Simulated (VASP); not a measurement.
Si2Mo, 3 atoms in the cell. Symmetry: I4/mmm, No. 139, tetragonal system. Conventional cell: a = 3.211 Å, b = 3.211 Å, c = 7.887 Å, α = 90.00°, β = 90.00°, γ = 90.00°. Within 3.5 Å of Si (site symmetry 4mm) lie 9 Si at 2.62 to 3.21 Å and 5 Mo at 2.62 to 2.63 Å. Within 3.5 Å of Mo (site symmetry 4/mmm) lie 10 Si at 2.62 to 2.63 Å and 4 Mo at 3.21 Å. 

| Quantity | Value |
| --- | --- |
| Program | VASP 6.6.1 |
| Task | single point |
| Functional | PBE |
| Potentials or basis | VASP PAW PBE potentials, release 64 (Si, Mo_sv) |
| Cutoff | 520 eV |
| k mesh | 12 × 12 × 16 |
| Occupations | fermi-dirac, width 0.03 eV |
| Spin | no spin polarisation |
| Dipole correction | no |
| Further INCAR settings | ALGO = Normal; EDIFF = 1e-06; NBANDS = 18; ISYM = 0 |

Potentials or basis: VASP PAW PBE potentials, release 64 (Si, Mo_sv).

Command:

```sh
$ cat potpaw_PBE.64/Si/POTCAR potpaw_PBE.64/Mo_sv/POTCAR > POTCAR
$ mpirun -np 1 vasp_std > vasp.out
```

Hardware: 1 thread of AMD EPYC 9R14 (Zen 4), with other jobs on the host.

**Question.** Estimate the wall time of this run.

**Answer.** Run time: 13 min on 1 thread of AMD EPYC 9R14 (Zen 4) (shared host), peak memory 0.82 GiB. Counts: scf iterations 13, k points 1156.
